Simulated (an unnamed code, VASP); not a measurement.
**One calculation of Pt, two programs**

```
CELL_PARAMETERS angstrom
2.70829 0.00000 0.00000
-1.35415 2.34545 0.00000
0.00000 0.00000 9.35302
ATOMIC_POSITIONS crystal
Pt 0.64341 0.34442 0.37500
Pt 0.64341 0.34442 0.87500
Pt 0.35659 0.65558 0.12500
Pt 0.35659 0.65558 0.62500
```

Change from the starting cell: mode 1 frozen in at -0.078 Å and mode 2 at +0.026 Å (largest displacements).

Alike in both runs: task single point; functional LDA; k mesh 18 × 18 × 6; occupations gaussian, width 0.15 eV; no spin polarisation.

|  | VASP | unnamed code |
| --- | --- | --- |
| version | VASP 6.6.1 | unnamed code |
| potentials or method | VASP PAW LDA potentials, release 64 (Pt), cutoff 520 eV | scalar-relativistic, plane waves, PAW |
| valence electrons in the cell | 40 | 72 |

```tsv
	VASP	unnamed code	unnamed code less VASP
gap on the k mesh at the Fermi level (eV)	none	none	-
pressure (GPa)	1.2	0.4	-0.81
traceless stress, the component that is largest in VASP (GPa)	-0.86	-0.80	+0.054
rms of the force components (eV/Å)	0.052	0.050	-0.0023
```

LDA's correlation is that of Perdew and Zunger in VASP and of Perdew and Wang (1992) in the unnamed code. Atom by atom the forces differ by 0.003 eV/Å (rms over components). A gap of «none» marks a metal or a gap that the smearing closes. VASP's potentials hold 40 valence electrons a cell and the unnamed code's 72, so a difference there can come from the potentials and not from the codes.

Neither program's run includes spin-orbit coupling.

Cost of the runs:

- unnamed code: 18 s of wall time on 4 threads of an Arm Neoverse V1, started by `dft run input.yaml --threads 4 --pin off --max-ram 8192MiB --backend cpu --events-out ev --progress --plain --runs-dir out`.

Each run was timed once on a host shared with other jobs, which can slow it. A run may also have computed things that aren't shown. The unnamed code was a development build.
